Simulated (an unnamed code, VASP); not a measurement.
**One calculation of Sr, two programs**

```xyz
1
Lattice="-2.3790 2.3790 2.3790 2.3790 -2.3790 2.3790 2.3790 2.3790 -2.3790" Properties=species:S:1:pos:R:3 pbc="T T T"
Sr    0.0000    0.0000    0.0000
```

Alike in both runs: functional PBE; k mesh 12 × 12 × 12; occupations fermi-dirac, width 0.05 eV; no spin polarisation.

The unnamed code relaxed the structure, and its values are those at the end. VASP's run is a single point on that final structure, the one shown.

|  | VASP | unnamed code |
| --- | --- | --- |
| version | VASP 6.6.1 | unnamed code |
| potentials or method | VASP PAW PBE potentials, release 64 (Sr_sv), cutoff 520 eV | all-electron LAPW, scalar-relativistic |

|  | VASP | unnamed code | unnamed code less VASP |
| --- | --- | --- | --- |
| pressure (GPa) | 0.0 | 0.0 | 0.00 |

The unnamed code ran all-electron here, and VASP with PAW potentials.

Run times:

|  | unnamed code | VASP |
| --- | --- | --- |
| wall time | 10 s | not given |
| run on | 1 thread | 1 core |
| processor | Arm Neoverse N1 | Intel Xeon 8259CL |
| launch command | `dft run input.yaml --threads 1 --pin off --max-ram 3072MiB --backend cpu --events-out ev --progress --plain --runs-dir out` | `mpirun -np 1 vasp_std > vasp.out` |

Each run was timed once on a shared host, so it is rough. The unnamed code's time covers its whole relaxation, of 2 steps. The unnamed code was a development build. These times show the scale of the cost.
